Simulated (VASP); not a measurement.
Input of a VASP 6.6.1 run:

The input INCAR:

```
SYSTEM = YTl2
  PREC = Accurate
  ENCUT = 500
  EDIFF = 1E-6
  ISMEAR = 0
  SIGMA = 0.1
  LREAL = .False.
  LASPH = .True.
  NELM = 120
  ALGO = Normal
  ISIF = 2
  LWAVE = .False.
  LCHARG = .False.
  GGA = PE
  NBANDS = 26
  GGA_COMPAT = .False.
```

KPOINTS

```
regular mesh
0
Gamma
  4 4 4
  0 0 0
```

The input POSCAR:

```
YTl2
1.0
    0.0000000000      3.6493557759      3.6493557759
    3.6493557759      0.0000000000      3.6493557759
    3.6493557759      3.6493557759      0.0000000000
Y Tl
1 2
Direct
    0.0000000000      0.0000000000      0.0000000000
    0.2500000000      0.2500000000      0.2500000000
    0.7500000000      0.7500000000      0.7500000000
```

Potentials or basis: VASP PAW PBE potentials, release 64 (Y_sv, Tl_d).

Launch:

```bash
$ cat potpaw_PBE.64/Y_sv/POTCAR potpaw_PBE.64/Tl_d/POTCAR > POTCAR
$ mpirun -np 1 vasp_std > vasp.out
```

(1) Predict the band gap on the k mesh.

(2) What does it give for the pressure?

## Answers

(1) zero (an odd number of electrons rules out a gap without spin polarisation).

(2) 0.1 GPa.

Caveat: the k points lie up to 0.37 Å⁻¹ apart, too coarse for converged energies and pressures of a metal; spin-orbit coupling is left out, which moves the levels of the heavy elements.

Cost: the PBE single point behind this (3 atoms in its input) took 28 s of wall time on one MPI rank of Intel Xeon (Emerald Rapids). The host was shared with other jobs.
